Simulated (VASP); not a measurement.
# SnPHO3 (P1) in VASP: a series of runs

SnPHO3 is run at these levels: PBE; tasks: single point.

Everything below comes from runs of VASP 6.6.1. Logs are shortened: lines on timing, memory, paths and dates and some standing lists are left out, and cuts for length are marked.

### Step 1. The cell of the first run

The typed cell holds 12 atoms: a = 6.230 Å, b = 7.198 Å, c = 4.736 Å, α = 75.19°, β = 99.77°, γ = 67.85°.

### Step 2. Single point, PBE

Contents of INCAR:

```
SYSTEM = SnPHO3
PREC = Accurate ; ENCUT = 520
EDIFF = 1E-6 ; ISMEAR = 0
SIGMA = 0.1 ; LREAL = .False.
LASPH = .True. ; NELM = 80
ALGO = Normal ; ISIF = 2
LWAVE = .False. ; LCHARG = .False.
GGA = PE ; NBANDS = 50
```

Contents of KPOINTS:

```
regular mesh
0
Gamma
  3 3 3
  0 0 0
```

Contents of POSCAR:

```
SnPHO3
1.0
    4.7234500000      0.0000000000      4.0627290000
    3.5789170000     -6.2450600000      0.0000000000
    2.4343840000      0.0000000000     -4.0627290000
Sn P O H
2 2 6 2
Direct
    0.7533223218      0.2718201266      0.8285052838
    0.0283078326      0.7288738619      0.5978725267
    0.3696643581      0.2743009675      0.2603346440
    0.6387582246      0.7255323408      0.0335347405
    0.6008603331      0.1565991360      0.1851203219
    0.7580432419      0.8317662280      0.8402291322
    0.1405905225      0.4392641544      0.9763228591
    0.5848421144      0.5660152184      0.9027429638
    0.4073011279      0.3896380499      0.4748311059
    0.7968815014      0.6113488101      0.3757079503
    0.2749843459      0.1294770587      0.3773839891
    0.3980012370      0.8791367897      0.0158128114
```

Potentials or basis: VASP PAW PBE potentials, release 64 (Sn_d, P, O, H).

Started as:

```bash
$ cat potpaw_PBE.64/Sn_d/POTCAR potpaw_PBE.64/P/POTCAR potpaw_PBE.64/O/POTCAR potpaw_PBE.64/H/POTCAR > POTCAR
$ mpirun -np 1 vasp_std > vasp.out
```

OUTCAR:

```text
SYSTEM = SnPHO3
   PREC = Accurate
   ENCUT = 520
   EDIFF = 1E-6
   ISMEAR = 0
   LREAL = .False.
   LASPH = .True.
   NELM = 80
   ISIF = 2
   GGA = PE

 ion  position               nearest neighbor table
   1  0.753  0.272  0.829-   8 2.13   9 2.20   5 2.21   3 3.27
   2  0.028  0.729  0.598-   7 2.15  10 2.18   6 2.20   4 3.30
   3  0.370  0.274  0.260-  11 1.42   9 1.51   5 1.53   7 1.58   1 3.27
   4  0.639  0.726  0.034-  12 1.46   6 1.51   8 1.55  10 1.56   2 3.30
   5  0.601  0.157  0.185-   3 1.53   1 2.21
   6  0.758  0.832  0.840-   4 1.51   2 2.20
   7  0.141  0.439  0.976-   3 1.58   2 2.15
   8  0.585  0.566  0.903-   4 1.55   1 2.13
   9  0.407  0.390  0.475-   3 1.51   1 2.20
  10  0.797  0.611  0.376-   4 1.56   2 2.18
  11  0.275  0.129  0.377-   3 1.42
  12  0.398  0.879  0.016-   4 1.46

  LATTYP: Found a base centered monoclinic cell.
 ALAT       =     7.1578340000
 B/A-ratio  =     1.7449580418
 C/A-ratio  =     0.6616865428
 COS(beta)  =    -0.5139905810

  Lattice vectors:

 A1 = (  -3.5789170000,  -6.2450600000,   0.0000000000)
 A2 = (  -3.5789170000,   6.2450600000,   0.0000000000)
 A3 = (   2.4343840000,   0.0000000000,  -4.0627290000)

Analysis of symmetry for initial positions (statically):
=====================================================================
 Subroutine PRICEL returns:
 Original cell was already a primitive cell.

 Routine SETGRP: Setting up the symmetry group for a
 base centered monoclinic supercell.

 Subroutine GETGRP returns: Found  1 space group operations
 (whereof  1 operations were pure point group operations)
 out of a pool of  4 trial point group operations.

The static configuration has the point symmetry C_1 .

Analysis of symmetry for dynamics (positions and initial velocities):
=====================================================================
 Subroutine PRICEL returns:
 Original cell was already a primitive cell.

 Routine SETGRP: Setting up the symmetry group for a
 base centered monoclinic supercell.

 Subroutine GETGRP returns: Found  1 space group operations
 (whereof  1 operations were pure point group operations)
 out of a pool of  4 trial point group operations.

The dynamic configuration has the point symmetry C_1 .

 Subroutine INISYM returns: Found  1 space group operations
[... 114 lines left out ...]
   POTIM  = 0.5000    time-step for ionic-motion
   TEBEG  =    0.0;   TEEND  =   0.0 temperature during run
   PSTRESS=    0.0 pullay stress
   NELECT =      76.0000    total number of electrons
   NUPDOWN=      -1.0000    fix difference up-down
   EMIN   =  10.00;   EMAX   =-10.00  energy-range for DOS
   EFERMI =   0.00;   METHOD = LEGACY
   ISMEAR =     0;   SIGMA  =   0.10  broadening in eV -4-tet -1-fermi 0-gaus
   EFERMI_NEDOS =   21; number of points for ismear=-14 and -15
   IALGO  =     38    algorithm
   IMIX   =      4    mixing-type and parameters
     AMIX     =   0.40;   BMIX     =  1.00
     AMIX_MAG =   1.60;   BMIX_MAG =  1.00
  volume/ion in A,a.u.               =      15.13       102.13
  Fermi-wavevector in a.u.,A,eV,Ry     =   1.224524  2.314015 20.401381  1.499459
  Thomas-Fermi vector in A             =   2.359596
   LORBIT       =      0    0 simple, 1 ext, 2 COOP (PROOUT), +10 PAW based schemes
   GGA     = PE    functional components
   LHFCALC =     F    Hartree Fock is set to
   AEXX    =    0.0000 exact exchange contribution
   IVDW    =     0    specifies the selected vdW correction
   LEPSILON=     F    determine dielectric tensor
   LRPA    =     F    only Hartree local field effects (RPA)
 non-spin polarized calculation
 Gauss-broadening in eV      SIGMA  =   0.10
  energy-cutoff  :      520.00
  volume of cell :      181.61
 maximum number of plane-waves:      4909
 NGX is ok and might be reduce to    48
   NGX = 23   NGY = 27   NGZ = 17

 number of electron      76.0000001 magnetization

 Free energy of the ion-electron system (eV)
  ---------------------------------------------------
  ext. energy  EPLUGINS =         0.00000000
  ---------------------------------------------------
  free energy    TOTEN  =       -73.00787552 eV

  energy without entropy =      -73.00787552  energy(sigma->0) =      -73.00787552

 E-fermi :   2.7572     XC(G=0):  -8.8500

 val. band max:        2.2722220268   @ k =   0.0000   0.0000   0.0000
 cond. band min:       5.9288545273   @ k =   0.0000   0.0000   0.0000
 fundamental gap:      3.6566325005
 Fermi energy:         2.7572421729

 k-point     1 :       0.0000    0.0000    0.0000
  band No.  band energies     occupation
      1     -18.5275      2.00000
      2     -18.4260      2.00000
      3     -18.0682      2.00000
      4     -17.9836      2.00000
      5     -17.9641      2.00000
      6     -17.8388      2.00000
[... 731 lines left out ...]
     49      10.7432      0.00000
     50      11.0338      0.00000

------------------------ aborting loop because EDIFF is reached ----------------------------------------

  FORCE on cell =-STRESS in cart. coord.  units (eV):
  Direction    XX          YY          ZZ          XY          YZ          ZX
  --------------------------------------------------------------------------------------
  -------------------------------------------------------------------------------------
  Total        0.6518944      0.4311019      3.2447481     -2.3598486     -0.1638757     -0.8025367
  in kB        5.7511110      3.8032460     28.6256579    -20.8189410     -1.4457361     -7.0800998
  external PRESSURE =      12.7266716 kB  Pullay stress =       0.0000000 kB

 VOLUME and BASIS-vectors are now :
 -----------------------------------------------------------------------------
  energy-cutoff  :      520.00
  volume of cell :      181.61
      direct lattice vectors                 reciprocal lattice vectors
     4.723450000  0.000000000  4.062729000     0.139707068  0.080063282  0.083712364
     3.578917000 -6.245060000  0.000000000     0.000000000 -0.160126564  0.000000000
     2.434384000  0.000000000 -4.062729000     0.139707068  0.080063282 -0.162427607

 POSITION                                       TOTAL-FORCE (eV/Angst)
 -----------------------------------------------------------------------------------
      6.54800     -1.69753     -0.30545         0.244018     -0.135853      0.298962
      4.19774     -4.55186     -2.31399        -0.006738      0.289267     -0.069977
      3.36155     -1.71303      0.44418        -2.842676     -1.096387      0.286028
      5.69540     -4.53099      2.45886        -0.629173      1.216271     -0.837712
      3.84924     -0.97797      1.68904        -0.038379      0.464499      0.297736
      8.60284     -5.19443     -0.33390         0.440098     -1.382175      0.592292
      4.61291     -2.74323     -3.39535         0.858010      1.058546      0.263016
      6.98582     -3.53480     -1.29154        -0.074147     -0.247701     -0.547823
      4.47427     -2.43331     -0.27436         1.456515     -0.436865     -1.060165
      6.86661     -3.81791      1.71111        -0.420564     -0.361100     -0.008409
      2.68096     -0.80859     -0.41602         0.456920      0.147751      0.137964
      5.06479     -5.49026      1.55273         0.556117      0.483746      0.648087
 -----------------------------------------------------------------------------------
    total drift:                                0.000374     -0.000265     -0.000237

  FREE ENERGIE OF THE ION-ELECTRON SYSTEM (eV)
  ---------------------------------------------------
  free  energy   TOTEN  =       -73.0078755241 eV

  energy  without entropy=      -73.0078755241  energy(sigma->0) =      -73.00787552
```

stdout:

```text
POSCAR found type information on POSCAR SnP O H
 POSCAR found :  4 types and      12 ions
 scaLAPACK will be used
 LDA part: xc-table for (Slater+PW92), standard interpolation
 POSCAR, INCAR and KPOINTS ok, starting setup
 FFT: planning ... GRIDC
 FFT: planning ... GRID_SOFT
 FFT: planning ... GRID
 WAVECAR not read
 entering main loop
```

Wall time 2 min (1 thread of AMD EPYC 7R13 (Zen 3), shared host); peak memory 0.32 GiB.

What came out:

| Item | Value |
| --- | --- |
| Free energy | -73.0079 eV |
| Pressure | 1.3 GPa |
| Largest force | 3.060 eV/Å |
| Band gap on the k mesh | 3.66 eV |

Forces in eV/Å, atoms in the order of the input:
```
Sn   0.244 -0.136  0.299
Sn  -0.007  0.289 -0.070
P   -2.843 -1.096  0.286
P   -0.629  1.216 -0.838
O   -0.038  0.464  0.298
O    0.440 -1.382  0.592
O    0.858  1.059  0.263
O   -0.074 -0.248 -0.548
O    1.457 -0.437 -1.060
O   -0.421 -0.361 -0.008
H    0.457  0.148  0.138
H    0.556  0.484  0.648
```

Levels at points of the mesh, in eV from the valence-band top:
```
           k point  band 36  band 37  band 38  band 39  band 40  band 41
(0.00, 0.00, 0.00)    -1.54    -0.74     0.00     3.66     4.87     5.00
```

Caveat: the k points lie up to 0.48 Å⁻¹ apart; spin-orbit coupling is left out, which moves the levels of the heavy elements; forces of over 1 eV/Å act on the atoms, so gaps and moduli don't describe the material at rest. A k mesh can miss the band edges.

### Step 3. Single point, PBE

Contents of INCAR:

```
SYSTEM = SnPHO3
PREC = Accurate
ENCUT = 520
EDIFF = 1E-6
ISMEAR = 0
SIGMA = 0.1
LREAL = .FALSE.
LASPH = .TRUE.
NELM = 60
ALGO = Normal
ISIF = 2
LWAVE = .FALSE.
LCHARG = .TRUE.
GGA = PE
LELF = .TRUE.
LVHAR = .TRUE.
NBANDS = 50
```

Contents of KPOINTS:

```
regular mesh
0
G
  3 3 3
  0 0 0
```

Contents of POSCAR:

```
SnPHO3
1.0
    4.7234500000      0.0000000000      4.0627290000
    3.5789170000     -6.2450600000      0.0000000000
    2.4343840000      0.0000000000     -4.0627290000
Sn P O H
2 2 6 2
Direct
    0.7507522449      0.2729967366      0.8290720147
    0.0298124937      0.7282655411      0.5973438255
    0.3672020008      0.2736795163      0.2549624200
    0.6356414252      0.7250698952      0.0345407857
    0.6080680685      0.1520156732      0.1909573038
    0.7617008055      0.8299564776      0.8384420796
    0.1432299635      0.4360553782      0.9853360946
    0.5846421933      0.5697812351      0.8981964569
    0.4086268307      0.3950468050      0.4734047177
    0.7959760889      0.6109108639      0.3749977268
    0.3255976849      0.0966320580      0.4096003343
    0.4264682775      0.8920803003      0.0120367464
```

Potentials or basis: VASP PAW PBE potentials, release 64 (Sn_d, P, O, H).

Started as:

```bash
$ cat potpaw_PBE.64/Sn_d/POTCAR potpaw_PBE.64/P/POTCAR potpaw_PBE.64/O/POTCAR potpaw_PBE.64/H/POTCAR > POTCAR
$ mpirun -np 1 vasp_std > vasp.out
```

It took 2 min on 1 thread of AMD EPYC 7R13 (Zen 3), shared host; peak memory 0.32 GiB.

Results (log left out):

```yaml
Free_energy: -73.0054 eV
Pressure: 1.2 GPa
Largest_force: 2.687 eV/Å
Band_gap_on_the_k_mesh: 3.70 eV
```

Forces on the atoms (eV/Å):
```
Sn   0.116  0.123  0.435
Sn  -0.237  0.117 -0.190
P    0.655 -0.019 -0.330
P    1.512  1.354  1.761
O   -0.383 -0.308  0.073
O    0.258 -0.773 -0.130
O   -0.175  0.736  0.369
O   -0.605 -0.134 -0.870
O   -0.022  0.402 -0.297
O   -0.434 -0.268 -0.104
H   -0.079 -0.697  0.036
H   -0.605 -0.535 -0.753
```

Stress tensor (GPa, compression positive):
```
 1.24 -0.18  0.44
-0.18  0.21  0.40
 0.44  0.40  2.15
```

Levels at points of the mesh, in eV from the valence-band top:
```csv
k point,band 36,band 37,band 38,band 39,band 40,band 41
"(0.00, 0.00, 0.00)",-1.47,-0.86,0.00,3.70,4.85,5.13
```

Caveat: the k points lie up to 0.48 Å⁻¹ apart; spin-orbit coupling is left out, which moves the levels of the heavy elements; forces of over 1 eV/Å act on the atoms, so gaps and moduli don't describe the material at rest. A k mesh can miss the band edges.

### Step 4. Single point, PBE

Contents of INCAR:

```
ALGO = Normal
EDIFF = 1E-7
ENCUT = 520
GGA = PE
ISIF = 2
ISMEAR = 0
LASPH = T
LCHARG = T
LELF = T
LREAL = F
LVHAR = T
LWAVE = F
NBANDS = 50
NELM = 80
PREC = Accurate
SIGMA = 0.1
```

Contents of KPOINTS:

```
k-points
0
Gamma
  3 3 3
```

Contents of POSCAR:

```
SnPHO3
1.0
    4.7234500000      0.0000000000      4.0627290000
    3.5789170000     -6.2450600000      0.0000000000
    2.4343840000      0.0000000000     -4.0627290000
Sn P O H
2 2 6 2
Direct
    0.7484401346      0.2741070542      0.8294135395
    0.0311241107      0.7275251159      0.5968778196
    0.3663045061      0.2734889657      0.2518878172
    0.6387591280      0.7222314918      0.0359337857
    0.6129721165      0.1489836767      0.1934939775
    0.7641907793      0.8330975203      0.8360604512
    0.1472102047      0.4294576834      0.9918688074
    0.5782885184      0.5739227485      0.8949726979
    0.4104304659      0.3984309198      0.4757577373
    0.7922640712      0.6118126968      0.3727544264
    0.3369134701      0.1029288750      0.4205158960
    0.4153670303      0.9045171704      0.0107225167
```

Started as:

```bash
$ cat potpaw_PBE.64/Sn_d/POTCAR potpaw_PBE.64/P/POTCAR potpaw_PBE.64/O/POTCAR potpaw_PBE.64/H/POTCAR > POTCAR
$ mpirun -np 1 vasp_std > vasp.out
```

It took 2.5 min on 1 thread of AMD EPYC 7R13 (Zen 3), shared host; peak memory 0.32 GiB.

The run converged. Its results:

```
Free energy            : -72.9075 eV
Pressure               : 1.0 GPa
Largest force          : 3.687 eV/Å
Band gap on the k mesh : 3.67 eV (least direct gap 3.69 eV)
```

Forces in eV/Å, atoms in the order of the input:
```
Sn   0.084  0.231  0.532
Sn  -0.235  0.066 -0.165
P    3.673  0.259 -0.191
P    0.507 -1.547  1.178
O   -0.646 -0.745 -0.399
O   -0.006 -0.050 -0.836
O   -1.565 -0.598  0.665
O   -0.618  0.104 -0.619
O   -0.914  0.791  0.265
O    0.238  0.169 -0.277
H   -0.587  0.269 -0.606
H    0.069  1.051  0.454
```

Stress tensor (GPa, compression positive):
```
 2.24  0.53 -0.38
 0.53  0.23 -1.90
-0.38 -1.90  0.50
```

Levels at points of the mesh, in eV from the valence-band top:
| k point | band 34 | band 35 | band 36 | band 37 | band 38 | band 39 | band 40 | band 41 | band 42 | band 43 |
| --- | --- | --- | --- | --- | --- | --- | --- | --- | --- | --- |
| (0.00, 0.00, 0.00) | -1.93 | -1.68 | -1.52 | -0.85 | 0.00 | 3.69 | 4.82 | 5.14 | 5.28 | 5.54 |

Caveat: the k points lie up to 0.48 Å⁻¹ apart; spin-orbit coupling is left out, which moves the levels of the heavy elements; forces of over 1 eV/Å act on the atoms, so gaps and moduli don't describe the material at rest. A k mesh can miss the band edges.

### Step 5. The runs side by side

```tsv
cell	gap on the mesh (eV)	pressure (GPa)	largest force (eV/Å)
as given, atomic positions A	3.66	1.3	3.06
as given, atomic positions B	3.70	1.2	2.69
as given, atomic positions C	3.67	1.0	3.69
```

Alike in all rows: task single point; level PBE; potentials or basis VASP PAW PBE potentials, release 64 (Sn_d, P, O, H); no spin polarisation; k mesh 3 × 3 × 3; cutoff (eV) 520; smearing gaussian 0.1 eV.

Caveats: all runs use coarse meshes; spin-orbit coupling is left out, which moves the levels of the heavy elements; forces of over 1 eV/Å act on the atoms, so gaps and moduli don't describe the material at rest.

Absolute energies hang on the potentials; compare differences alone.
